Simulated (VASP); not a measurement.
# Al2O3 (P1) in VASP: single point with r2SCAN

Aim: the single point of Al2O3 with r2SCAN.

All numbers are computed with VASP 6.6.1; they aren't measurements. Logs are shortened: lines on timing, memory, paths and dates and some standing lists are left out, and cuts for length are marked.

### 1 The cell of the first run

The typed cell holds 10 atoms: a = 5.130 Å, b = 5.130 Å, c = 5.130 Å, α = 55.28°, β = 55.28°, γ = 55.28°.

### 2 Single point, r2SCAN

The input, POSCAR:

```
Al2O3
1.0
    2.3795714516      1.3738462181      4.3316358130
   -2.3795714516      1.3738462181      4.3316358130
    0.0000000000     -2.7476924363      4.3316358130
Al O
4 6
Direct
    0.8519165699      0.8519165699      0.8519165699
    0.6480834301      0.6480834301      0.6480834301
    0.1480834301      0.1480834301      0.1480834301
    0.3519165699      0.3519165699      0.3519165699
    0.0625614924      0.4237100383      0.7768115193
    0.7561759940      0.0364810351      0.4704260209
    0.4497904956      0.7300955367      0.0831970177
    0.9497904956      0.5364810351      0.2768115193
    0.2561759940      0.9237100383      0.5831970177
    0.5625614924      0.2300955367      0.9704260209
```

The input, INCAR.step1:

```
SYSTEM = Al2O3
ALGO     = Normal         ! electronic algorithm
EDIFF    = 1E-5           ! SCF threshold, eV
ENCUT    = 660            ! plane-wave cutoff, eV
GGA      = PE             ! functional
GGA_COMPAT= .FALSE.      
ISMEAR   = 0              ! smearing method
LASPH    = .TRUE.         ! aspherical terms in the spheres
LCHARG   = .FALSE.        ! write CHGCAR
LREAL    = .FALSE.        ! projectors in reciprocal space
LWAVE    = .TRUE.         ! write WAVECAR
NBANDS   = 35             ! bands
NELM     = 120            ! most SCF steps
PREC     = Accurate       ! precision mode
SIGMA    = 0.05           ! smearing width, eV
```

The input, INCAR.step2:

```
SYSTEM = Al2O3
ALGO     = Normal         ! electronic algorithm
EDIFF    = 1E-6           ! SCF threshold, eV
ENCUT    = 660            ! plane-wave cutoff, eV
GGA_COMPAT= .FALSE.      
ISIF     = 2              ! what is computed and relaxed
ISMEAR   = 0              ! smearing method
ISTART   = 1            
LASPH    = .TRUE.         ! aspherical terms in the spheres
LCHARG   = .TRUE.         ! write CHGCAR
LELF     = .TRUE.         ! ELF
LMIXTAU  = .TRUE.       
LREAL    = .FALSE.        ! projectors in reciprocal space
LVHAR    = .TRUE.       
LWAVE    = .FALSE.        ! write WAVECAR
METAGGA  = R2SCAN         ! meta-GGA
NBANDS   = 35             ! bands
NELM     = 120            ! most SCF steps
PREC     = Accurate       ! precision mode
SIGMA    = 0.05           ! smearing width, eV
```

The input, KPOINTS:

```
k-points
0
G
  6 6 6
  0 0 0
```

Potentials or basis: VASP PAW PBE potentials, release 64 (Al, O).

On the command line:

```
> cat potpaw_PBE.64/Al/POTCAR potpaw_PBE.64/O/POTCAR > POTCAR
> cp INCAR.step1 INCAR
> mpirun -np 1 vasp_std > vasp.out
> cp INCAR.step2 INCAR
> mpirun -np 1 vasp_std > vasp.out
```

OUTCAR:

```text
SYSTEM = Al2O3
   EDIFF = 1E-6
   ENCUT = 660
   ISIF = 2
   ISMEAR = 0
   ISTART = 1
   LASPH = .TRUE.
   LREAL = .FALSE.
   METAGGA = R2SCAN
   NELM = 120
   PREC = Accurate

 ion  position               nearest neighbor table
   1  0.852  0.852  0.852-  10 1.84   9 1.84   6 1.85   7 1.97   8 1.98   5 1.98   2 2.65   3 2.79
                             3 2.79   3 2.79   2 3.22   2 3.22   2 3.22
   2  0.648  0.648  0.648-   9 1.77   8 1.80   6 1.93  10 1.93   7 2.05   5 2.06   1 2.65   4 2.79
                             4 2.79   4 2.79   1 3.22   1 3.22   1 3.22
   3  0.148  0.148  0.148-   5 1.73   6 1.88   7 1.88   8 1.97  10 1.98   9 2.09   4 2.65   1 2.79
                             1 2.79   1 2.79   4 3.22   4 3.22   4 3.22
   4  0.352  0.352  0.352-   7 1.79   8 1.89  10 1.90   5 1.92   6 1.94   9 2.02   3 2.65   2 2.79
                             2 2.79   2 2.79   3 3.22   3 3.22   3 3.22
   5  0.063  0.424  0.777-   3 1.73   4 1.92   1 1.98   2 2.06
   6  0.756  0.036  0.470-   1 1.85   3 1.88   2 1.93   4 1.94
   7  0.450  0.730  0.083-   4 1.79   3 1.88   1 1.97   2 2.05
   8  0.950  0.536  0.277-   2 1.80   4 1.89   3 1.97   1 1.98
   9  0.256  0.924  0.583-   2 1.77   1 1.84   4 2.02   3 2.09
  10  0.563  0.230  0.970-   1 1.84   4 1.90   2 1.93   3 1.98

  LATTYP: Found a trigonal (rhomboedric) cell.
 ALAT       =     5.1296084198
 COS(alpha) =     0.5696130757

  Lattice vectors:

 A1 = (   2.3795714516,   1.3738462181,   4.3316358130)
 A2 = (  -2.3795714516,   1.3738462181,   4.3316358130)
 A3 = (   0.0000000000,  -2.7476924363,   4.3316358130)

Analysis of symmetry for initial positions (statically):
=====================================================================
 Subroutine PRICEL returns:
 Original cell was already a primitive cell.

 Routine SETGRP: Setting up the symmetry group for a
 trigonal (rhombohedral) supercell.

 Subroutine GETGRP returns: Found  1 space group operations
 (whereof  1 operations were pure point group operations)
 out of a pool of 12 trial point group operations.

The static configuration has the point symmetry C_1 .

Analysis of symmetry for dynamics (positions and initial velocities):
=====================================================================
 Subroutine PRICEL returns:
 Original cell was already a primitive cell.

 Routine SETGRP: Setting up the symmetry group for a
 trigonal (rhombohedral) supercell.

 Subroutine GETGRP returns: Found  1 space group operations
 (whereof  1 operations were pure point group operations)
 out of a pool of 12 trial point group operations.

The dynamic configuration has the point symmetry C_1 .

 Subroutine INISYM returns: Found  1 space group operations
 (whereof  1 operations are pure point group operations),
 and found     1 'primitive' translations

----------------------------------------------------------------------------------------

                                     Primitive cell

  volume of cell :      84.9650

  direct lattice vectors                    reciprocal lattice vectors
     2.379571452  1.373846218  4.331635813     0.210121869  0.121313917  0.076953222
    -2.379571452  1.373846218  4.331635813    -0.210121869  0.121313917  0.076953222
     0.000000000 -2.747692436  4.331635813     0.000000000 -0.242627835  0.076953222

  length of vectors
     5.129608420  5.129608420  5.129608420     0.254538926  0.254538926  0.254538926

  position of ions in fractional coordinates (direct lattice)
     0.851916570  0.851916570  0.851916570
     0.648083430  0.648083430  0.648083430
     0.148083430  0.148083430  0.148083430
     0.351916570  0.351916570  0.351916570
     0.062561492  0.423710038  0.776811519
     0.756175994  0.036481035  0.470426021
     0.449790496  0.730095537  0.083197018
     0.949790496  0.536481035  0.276811519
     0.256175994  0.923710038  0.583197018
     0.562561492  0.230095537  0.970426021

  ion indices of the primitive-cell ions
   primitive index   ion index
                 1           1
                 2           2
                 3           3
                 4           4
                 5           5
                 6           6
                 7           7
                 8           8
                 9           9
                10          10

----------------------------------------------------------------------------------------

 KPOINTS: k-points

Automatic generation of k-mesh.
 Grid dimensions read from file:
 generate k-points for:    6    6    6

 Generating k-lattice:

  Cartesian coordinates                     Fractional coordinates (reciprocal lattice)
     0.035020311  0.020218986  0.012825537     0.166666667  0.000000000  0.000000000
    -0.035020311  0.020218986  0.012825537     0.000000000  0.166666667  0.000000000
     0.000000000 -0.040437972  0.012825537    -0.000000000 -0.000000000  0.166666667

  Length of vectors
     0.042423154  0.042423154  0.042423154

  Shift w.r.t. Gamma in fractional coordinates (k-lattice)
     0.000000000  0.000000000  0.000000000

 Subroutine IBZKPT returns following result:
 ===========================================

 Found    112 irreducible k-points:

 Following reciprocal coordinates:
            Coordinates               Weight
  0.000000  0.000000  0.000000      1.000000
  0.166667 -0.000000  0.000000      2.000000
 -0.000000  0.166667  0.000000      2.000000
  0.000000  0.000000  0.166667      2.000000
  0.333333  0.000000  0.000000      2.000000
  0.000000  0.333333  0.000000      2.000000
[... 16 lines left out ...]
 -0.166667  0.500000  0.000000      2.000000
  0.166667  0.000000  0.500000      2.000000
 [... further k-points ...]
   k-points           NKPTS =    112   k-points in BZ     NKDIM =    112   number of bands    NBANDS=     35
   number of dos      NEDOS =    301   number of ions     NIONS =     10
   total plane-waves  NPLWV = 110592
   dimension x,y,z NGX =    48 NGY =   48 NGZ =   48
   dimension x,y,z NGXF=    96 NGYF=   96 NGZF=   96
   ions per type =               4   6
   NGX,Y,Z   is equivalent  to a cutoff of  15.56, 15.56, 15.56 a.u.
   NGXF,Y,Z  is equivalent  to a cutoff of  31.11, 31.11, 31.11 a.u.
 SYSTEM =  Al2O3
   PREC   = accura    normal or accurate (medium, high low for compatibility)
   ISTART =      1    job   : 0-new  1-cont  2-samecut
   ICHARG =      0    charge: 1-file 2-atom 10-const
   ISPIN  =      1    spin polarized calculation?
   LNONCOLLINEAR =      F non collinear calculations
   LSORBIT =      F    spin-orbit coupling
   LASPH  =      T    aspherical Exc in radial PAW
   ENCUT  =  660.0 eV  48.51 Ry    6.96 a.u.  10.75 10.75 10.75*2*pi/ulx,y,z
   NELM   =    120;   NELMIN=  2; NELMDL=  0     # of ELM steps
   EDIFF  = 0.1E-05   stopping-criterion for ELM
   LREAL  =      F    real-space projection
   EDIFFG = 0.1E-04   stopping-criterion for IOM
   NSW    =      0    number of steps for IOM
   IBRION =     -1    ionic relax: 0-MD 1-quasi-New 2-CG
   NFREE  =      0    steps in history (QN), initial steepest desc. (CG)
   ISIF   =      2    stress and relaxation
   ISYM   =      2    0-nonsym 1-usesym 2-fastsym
   POTIM  = 0.5000    time-step for ionic-motion
   TEBEG  =    0.0;   TEEND  =   0.0 temperature during run
   PSTRESS=    0.0 pullay stress
   NELECT =      48.0000    total number of electrons
   NUPDOWN=      -1.0000    fix difference up-down
   EMIN   =  10.00;   EMAX   =-10.00  energy-range for DOS
   EFERMI =   0.00;   METHOD = LEGACY
   ISMEAR =     0;   SIGMA  =   0.05  broadening in eV -4-tet -1-fermi 0-gaus
   EFERMI_NEDOS =   21; number of points for ismear=-14 and -15
   IALGO  =     38    algorithm
   IMIX   =      4    mixing-type and parameters
     AMIX     =   0.40;   BMIX     =  1.00
     AMIX_MAG =   1.60;   BMIX_MAG =  1.00
  volume/ion in A,a.u.               =       8.50        57.34
  Fermi-wavevector in a.u.,A,eV,Ry     =   1.353345  2.557451 24.919655  1.831543
  Thomas-Fermi vector in A             =   2.480608
   LORBIT       =      0    0 simple, 1 ext, 2 COOP (PROOUT), +10 PAW based schemes
   METAGGA = R2SCAN    functional components
   LHFCALC =     F    Hartree Fock is set to
   AEXX    =    0.0000 exact exchange contribution
   IVDW    =     0    specifies the selected vdW correction
   LEPSILON=     F    determine dielectric tensor
   LRPA    =     F    only Hartree local field effects (RPA)
 non-spin polarized calculation
 Gauss-broadening in eV      SIGMA  =   0.05
  energy-cutoff  :      660.00
  volume of cell :       84.96
 maximum number of plane-waves:      3290
 NGX is ok and might be reduce to    48
   NGX = 21   NGY = 21   NGZ = 21

 number of electron      48.0000000 magnetization

 Free energy of the ion-electron system (eV)
  ---------------------------------------------------
  ext. energy  EPLUGINS =         0.00000000
  ---------------------------------------------------
  free energy    TOTEN  =       -95.91399467 eV

  energy without entropy =      -95.91399467  energy(sigma->0) =      -95.91399467

 E-fermi :   6.0003     XC(G=0): -12.2222

 val. band max:        5.7748452520   @ k =   0.0000   0.0000   0.0000
 cond. band min:      12.8477074696   @ k =   0.0000   0.0000   0.0000
 fundamental gap:      7.0728622176
 Fermi energy:         6.0002637353

 k-point     1 :       0.0000    0.0000    0.0000
  band No.  band energies     occupation
      1     -14.4858      2.00000
      2     -12.2487      2.00000
      3     -11.9395      2.00000
      4     -11.9028      2.00000
      5     -11.6065      2.00000
      6     -11.5901      2.00000
[... 27 lines left out ...]
     34      20.5167      0.00000
     35      21.4468      0.00000

 k-point     2 :       0.1667   -0.0000    0.0000
  band No.  band energies     occupation
      1     -14.3437      2.00000
      2     -12.3141      2.00000
      3     -12.0212      2.00000
      4     -11.9217      2.00000
      5     -11.6879      2.00000
      6     -11.5912      2.00000
[... 27 lines left out ...]
     34      19.8645      0.00000
     35      21.1965      0.00000

 k-point     3 :      -0.0000    0.1667    0.0000
  band No.  band energies     occupation
      1     -14.3437      2.00000
      2     -12.3180      2.00000
      3     -11.9997      2.00000
      4     -11.9437      2.00000
      5     -11.6653      2.00000
      6     -11.6094      2.00000
[... 27 lines left out ...]
     34      19.8613      0.00000
     35      21.1469      0.00000
[... 723 lines left out ...]
 k-point    23 :      -0.1667    0.5000    0.0000
  band No.  band energies     occupation
      1     -13.4897      2.00000
      2     -13.0594      2.00000
      3     -12.1356      2.00000
      4     -12.0208      2.00000
      5     -11.9102      2.00000
      6     -11.6282      2.00000
[... 27 lines left out ...]
     34      20.0657      0.00000
     35      20.2732      0.00000

 k-point    24 :       0.1667    0.0000    0.5000
  band No.  band energies     occupation
      1     -13.4885      2.00000
      2     -13.0580      2.00000
      3     -12.1486      2.00000
      4     -12.0233      2.00000
      5     -11.9081      2.00000
      6     -11.6166      2.00000
[... 27 lines left out ...]
     34      20.0547      0.00000
     35      20.2240      0.00000

 [... further k-points ...]

------------------------ aborting loop because EDIFF is reached ----------------------------------------

  FORCE on cell =-STRESS in cart. coord.  units (eV):
  Direction    XX          YY          ZZ          XY          YZ          ZX
  --------------------------------------------------------------------------------------
  -------------------------------------------------------------------------------------
  Total        0.8745114      0.9845709      0.8930782     -0.5938332     -0.8989956      0.7987680
  in kB       16.4905820     18.5659650     16.8406951    -11.1978586    -16.9522793     15.0622966
  external PRESSURE =      17.2990807 kB  Pullay stress =       0.0000000 kB

 VOLUME and BASIS-vectors are now :
 -----------------------------------------------------------------------------
  energy-cutoff  :      660.00
  volume of cell :       84.96
      direct lattice vectors                 reciprocal lattice vectors
     2.379571452  1.373846218  4.331635813     0.210121869  0.121313917  0.076953222
    -2.379571452  1.373846218  4.331635813    -0.210121869  0.121313917  0.076953222
     0.000000000 -2.747692436  4.331635813     0.000000000 -0.242627835  0.076953222

 POSITION                                       TOTAL-FORCE (eV/Angst)
 -----------------------------------------------------------------------------------
      0.00000     -0.00000     11.07058         0.819232     -1.037144      0.558436
      0.00000     -0.00000      8.42178         0.770914     -1.171065      0.640844
      0.00000     -0.00000      1.92433         1.125323     -1.482654      0.732187
      0.00000     -0.00000      4.57312         0.699475     -1.330004      0.469298
     -0.85938     -1.46638      5.47122        -0.766765      1.493554     -0.902565
      1.71257     -0.20360      5.47122        -0.593921      0.793406     -0.505871
     -0.66701      1.39238      5.47122        -0.588876      0.804063      0.193476
      0.98350      1.28132      7.63703        -0.268147      0.881041     -0.689654
     -1.58844      0.01854      7.63703        -0.780699      0.403981     -0.389368
      0.79113     -1.57744      7.63703        -0.416536      0.644823     -0.106782
 -----------------------------------------------------------------------------------
    total drift:                               -0.000165      0.000165      0.000484

  FREE ENERGIE OF THE ION-ELECTRON SYSTEM (eV)
  ---------------------------------------------------
  free  energy   TOTEN  =       -95.9139946694 eV

  energy  without entropy=      -95.9139946694  energy(sigma->0) =      -95.91399467
```

Wall time 48 min (1 thread of Intel Xeon 8259CL, shared host); peak memory 0.55 GiB.

What came out:

* Free energy: -95.9140 eV
* Pressure: 1.7 GPa
* Largest force: 2.000 eV/Å
* Band gap on the k mesh: 7.07 eV

Forces in eV/Å, atoms in the order of the input:
```
Al   0.819 -1.037  0.558
Al   0.771 -1.171  0.641
Al   1.125 -1.483  0.732
Al   0.699 -1.330  0.469
O   -0.767  1.494 -0.903
O   -0.594  0.793 -0.506
O   -0.589  0.804  0.193
O   -0.268  0.881 -0.690
O   -0.781  0.404 -0.389
O   -0.417  0.645 -0.107
```

Caveat: the cell differs from its parent crystal (all O atoms moved +0.125 Å, as atom 5 towards its neighbour atom 3 (Al) at 1.856 Å); the PAW data sets were made with another functional, which shifts forces and pressure a little.
